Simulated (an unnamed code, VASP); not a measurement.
SiO in VASP and in the unnamed code

INCAR

```
PREC     = Accurate       # precision mode
ENCUT    = 520            # plane-wave cutoff, eV
EDIFF    = 1E-6           # SCF threshold, eV
ISMEAR   = 0              # smearing method
SIGMA    = 0.1            # smearing width, eV
LREAL    = False          # projectors in reciprocal space
LASPH    = True           # aspherical terms in the spheres
NELM     = 150            # most SCF steps
ALGO     = Normal         # electronic algorithm
ISIF     = 2              # what is computed and relaxed
LWAVE    = False          # write WAVECAR
LCHARG   = False          # write CHGCAR
ISPIN    = 2              # spin polarisation
MAGMOM   = 0 0 1 1        # initial moments
LORBIT   = 11             # projections on sites
GGA      = PE             # functional
NBANDS   = 22             # bands
```

Contents of KPOINTS:

```
regular mesh
0
Gamma
  6 6 2
```

The input POSCAR:

```
SiO
1.0
    2.9641466119      0.0000000000      0.0000000000
   -1.4820733060      2.5670262664      0.0000000000
    0.0000000000      0.0000000000      7.8853190196
Si O
2 2
Direct
    0.3333333333      0.6666666667      0.2500000000
    0.6666666667      0.3333333333      0.7500000000
    0.3333333333      0.6666666667      0.7500000000
    0.6666666667      0.3333333333      0.2500000000
```

Input for the unnamed code:

```yaml
crystal:
  lattice:
    - [2.9641466119, 0.0, 0.0]
    - [-1.482073306, 2.5670262664, 0.0]
    - [0.0, 0.0, 7.8853190196]
  atoms:
    - { symbol: Si, position: [0.3333333333, 0.6666666667, 0.25] }
    - { symbol: Si, position: [0.6666666667, 0.3333333333, 0.75] }
    - { symbol: O, position: [0.3333333333, 0.6666666667, 0.75], spin: 1.0 }
    - { symbol: O, position: [0.6666666667, 0.3333333333, 0.25], spin: 1.0 }
basis:
  ecutwfc: 420
kpoints:
  mp_grid: { grid: [6, 6, 2] }
hamiltonian:
  xc: pbe
scf:
  occupations: { method: gaussian, width: 0.1 }
  lower_state_search: "off"
output:
  forces: true
  stress: true
  eigenvalues: true
  populations: true
magnetization:
  spin_polarized: true
```

Alike in both runs: task single point; functional PBE; k mesh 6 × 6 × 2; occupations gaussian, width 0.1 eV; collinear spin.

|  | VASP | unnamed code |
| --- | --- | --- |
| version | VASP 6.6.1 | unnamed code |
| potentials or method | VASP PAW PBE potentials, release 64 (Si, O) | scalar-relativistic, plane waves, PAW |
| plane-wave cutoff (eV) | 520 | 420 |
| valence electrons in the cell | 20 | 20 |

The unnamed code gave:

- gap on the k mesh at the Fermi level (eV): none
- net moment per atom (μB): 0.39
- size of the moment on the site where the two differ most (μB): 0.09

Problem. Estimate VASP's values.

Solution. gap on the k mesh at the Fermi level (eV): none; net moment per atom (μB): 0.00; size of the moment on the site where the two differ most (μB): 0.00.

The net moments are unlike, so the other rows may belong to different states. Site moments also hang on the region over which each program counts them. A gap of «none» marks a metal or a gap that the smearing closes.

The k mesh is coarse, so the values compare programs but aren't converged.

Time and hardware:

|  | VASP | unnamed code |
| --- | --- | --- |
| wall time | not given | 6.1 s |
| run on | 1 core | 1 thread |
| processor | Intel Xeon 6975P-C (Granite Rapids) | Intel Xeon 6975P-C (Granite Rapids) |
| launch command | `mpirun -np 1 vasp_std > vasp.out` | `dft run input.yaml --threads 1 --pin off --max-ram 2560MiB --backend cpu --events-out ev --progress --plain --runs-dir out` |

Each time is that of a single run on a shared host, so it is rough. A time includes anything else that the run computed. The unnamed code was a development build. These times show the scale of the cost.
